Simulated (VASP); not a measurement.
Set up this calculation in VASP 6.6.1, as the native input.

```yaml
Task: single point
Functional: PBEsol
Potentials_or_basis: VASP PAW PBE potentials, release 64 (Si, S)
Cutoff: 400 eV
k_mesh: 9 × 9 × 1
Occupations: fermi-dirac, width 0.05 eV
Spin: no spin polarisation
Dipole_correction: no
Further_INCAR_settings: ALGO = Normal; EDIFF = 1e-06; NBANDS = 15; NELMDL = -8
```

The structure of SiS2 lies in POSCAR:

```
SiS2
1.0
    3.1989987687     -0.0000002887      0.0000000000
   -1.5994991343      2.7704143447      0.0000000000
    0.0000000000      0.0000000000     18.0000000000
Si S
1 2
Direct
    0.0000000000      0.0000000000      0.5000000000
    0.3333330000      0.6666670000      0.5742330000
    0.6666670000      0.3333330000      0.4257670000
```

The input as run:

INCAR

```
PREC = Accurate ; ENCUT = 400
EDIFF = 1E-6 ; ISMEAR = -1
SIGMA = 0.05 ; LREAL = False
LASPH = True ; NELM = 120
ALGO = Normal ; ISIF = 2
LWAVE = False ; LCHARG = False
GGA = PS ; NBANDS = 15
GGA_COMPAT = False ; NELMDL = -8
```

KPOINTS

```
Automatic mesh
0
Gamma
  9 9 1
```

Potentials or basis: VASP PAW PBE potentials, release 64 (Si, S).

The run is started by

```bash
$ cat potpaw_PBE.64/Si/POTCAR potpaw_PBE.64/S/POTCAR > POTCAR
$ mpirun -np 1 vasp_std > vasp.out
```

Results of the run:

```yaml
Band_gap_on_the_k_mesh: 1.30 eV (least direct gap 2.06 eV)
```

Caveat: there is no dipole correction, which matters where the two faces differ.

Run time: 28 s on 1 thread of Intel Xeon 8481C, on a shared host, peak memory 0.24 GiB.
